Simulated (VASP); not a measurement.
## Ga: single point with PBE

Ga:

```
CELL_PARAMETERS angstrom
-1.68798 1.68798 1.68798
1.68798 -1.68798 1.68798
1.68798 1.68798 -1.68798
ATOMIC_POSITIONS crystal
Ga 0.00000 0.00000 0.00000
```

```
Program                : VASP 6.6.1
Task                   : single point
Functional             : PBE
Potentials or basis    : VASP PAW PBE potentials, release 64 (Ga_d)
Cutoff                 : 520 eV
k mesh                 : 5 × 5 × 5
Occupations            : fermi-dirac, width 0.03 eV
Spin                   : no spin polarisation
Dipole correction      : no
Further INCAR settings : ALGO = Normal; EDIFF = 1e-06; NBANDS = 12
```

| Property | Result |
| --- | --- |
| Pressure | -1.5 GPa |

Levels at points of the mesh, in eV from the Fermi level:
```csv
k point,band 3,band 4,band 5,band 6,band 7,band 8,band 9,band 10
"(0.00, 0.00, 0.00)",-14.89,-14.71,-14.71,-10.84,12.38,12.38,12.38,17.03
```

Wall time 2.6 s on 1 thread of AMD EPYC 9R45 96-Core Processor (Zen 5) (shared host), peak memory 0.1 GiB.

Caveat: the k points lie up to 0.53 Å⁻¹ apart.
